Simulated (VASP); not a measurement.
PmS:

```xyz
2
Lattice="3.7551 0.0000 0.0000 -1.8776 3.2520 0.0000 0.0000 0.0000 3.6648" Properties=species:S:1:pos:R:3 pbc="T T T"
Pm    0.0000    0.0000    0.0000
S     1.8776    1.0840    1.8324
```

Base run:

- Program: VASP 6.6.1
- Functional: LDA
- Potentials or basis: VASP PAW PBE potentials, release 64 (Pm, S)
- Cutoff: 600 eV
- k mesh: 6 × 6 × 5
- Occupations: gaussian, width 0.05 eV
- Spin: collinear spin
- Starting moments: [3.99, -0.1] μB
- Fixed moment: 3 μB
- Hubbard terms: Pm f U = 8.0 eV

Its results: pressure 2.0 GPa; site moments Pm +3.60; S -0.03 μB.

Problem. The run is repeated on the same cell with these changes: fixed moment from 3 μB to 3.6 μB; moments at the start from [3.99, -0.1] to [4.21, -0.07]. What comes out?

Solution. Pressure -0.1 GPa; site moments Pm +3.82; S -0.04 μB.

Caveats: the magnetic or orbital state may not be the lowest; the PAW data sets were made with another functional, which shifts forces and pressure a little; the total moment is fixed, so each spin has its own Fermi level and the state may be an excited one.

Timing: of two timed runs behind this (LDA+U single point; inputs of 2 atoms), the shorter took 1.8 min of wall time and the longer 2.1 min, on one MPI rank of Intel Xeon (Emerald Rapids) or Intel Xeon 8481C. Launch command: `mpirun -np 1 vasp_std > vasp.out`. The hosts were shared with other jobs.
